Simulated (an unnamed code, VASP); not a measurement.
**Two plane-wave programs on SiO2**

File POSCAR:

```
SiO2
1.0
   -2.0036312056      2.0036312056      3.8276724112
    2.0036312056     -2.0036312056      3.8276724112
    2.0036312056      2.0036312056     -3.8276724112
Si O
2 4
Direct
    0.0000000000      0.0000000000      0.0000000000
    0.7500000000      0.2500000000      0.5000000000
    0.3750000000      0.3282102921      0.4532102921
    1.0782102921      0.6250000000      0.9532102921
    0.6717897079      0.1250000000      0.0467897079
    0.8750000000     -0.0782102921      0.5467897079
```

INCAR.step1

```
  PREC = Accurate
  ENCUT = 520
  ISMEAR = 0
  SIGMA = 0.02
  LREAL = False
  LASPH = True
  NELM = 60
  NBANDS = 25
  GGA = PE
  ALGO = Normal
  EDIFF = 1E-4
  LWAVE = True
  LCHARG = False
```

INCAR.step2

```
  PREC = Accurate
  ENCUT = 520
  EDIFF = 1E-6
  ISMEAR = 0
  SIGMA = 0.02
  LREAL = False
  LASPH = True
  NELM = 60
  ALGO = Normal
  ISIF = 2
  LWAVE = False
  LCHARG = True
  METAGGA = R2SCAN
  LMIXTAU = True
  LELF = True
  LVHAR = True
  NBANDS = 25
  ISTART = 1
```

KPOINTS

```
regular mesh
0
Gamma
  8 8 8
```

Input for the unnamed code:

```yaml
crystal:
  lattice:
    - [-2.0036312056, 2.0036312056, 3.8276724112]
    - [2.0036312056, -2.0036312056, 3.8276724112]
    - [2.0036312056, 2.0036312056, -3.8276724112]
  atoms:
    - { symbol: Si, position: [0.0, 0.0, 0.0] }
    - { symbol: Si, position: [0.75, 0.25, 0.5] }
    - { symbol: O, position: [0.375, 0.3282102921, 0.4532102921] }
    - { symbol: O, position: [1.0782102921, 0.625, 0.9532102921] }
    - { symbol: O, position: [0.6717897079, 0.125, 0.0467897079] }
    - { symbol: O, position: [0.875, -0.0782102921, 0.5467897079] }
basis:
  ecutwfc: 500
kpoints:
  mp_grid: { grid: [8, 8, 8] }
  band_path: { path: [VBM, CBM], npoints: 2 }
hamiltonian:
  xc: r2scan
scf:
  occupations: { method: gaussian, width: 0.02 }
output:
  forces: true
  stress: true
  eigenvalues: true
checkpoint:
  read: start.run
  write: ck
  compress: false
  write_wavefunctions: false
  write_every: 100000
```

Alike in both runs: task single point; functional r2SCAN; k mesh 8 × 8 × 8; occupations gaussian, width 0.02 eV; no spin polarisation.

|  | VASP | unnamed code |
| --- | --- | --- |
| version | VASP 6.6.1 | unnamed code |
| potentials or method | VASP PAW PBE potentials, release 64 (Si, O) | scalar-relativistic, plane waves, PAW |
| plane-wave cutoff (eV) | 520 | 500 |
| valence electrons in the cell | 32 | 32 |

|  | VASP | unnamed code | unnamed code less VASP |
| --- | --- | --- | --- |
| gap on the k mesh at the Fermi level (eV) | 7.35 | 7.34 | -0.002 |
| least direct gap on the mesh (eV) | 7.75 | 7.75 | +0.001 |
| pressure (GPa) | 15.6 | 15.0 | -0.58 |
| traceless stress, the component that is largest in VASP (GPa) | 0.26 | 0.00 | -0.269 |
| rms of the force components (eV/Å) | 0.014 | 0.000 | -0.0137 |

VASP's potentials were made for PBE, not for r2SCAN. Atom by atom the forces differ by 0.014 eV/Å (rms over components).

Cost of the runs:

|  | unnamed code | VASP |
| --- | --- | --- |
| wall time | 24 s | not given |
| run on | 1 thread | 1 core |
| processor | Intel Xeon Platinum 8375C (Ice Lake) | Intel Xeon Platinum 8488C (Sapphire Rapids) |
| launch command | `dft run input.yaml --threads 1 --pin off --max-ram 2560MiB --backend cpu --events-out ev --progress --plain --runs-dir out` | `mpirun -np 1 vasp_std > vasp.out` |

Each time is that of a single run on a shared host, so it is rough. A time includes anything else that the run computed. The unnamed code was a development build. These times show the scale of the cost.
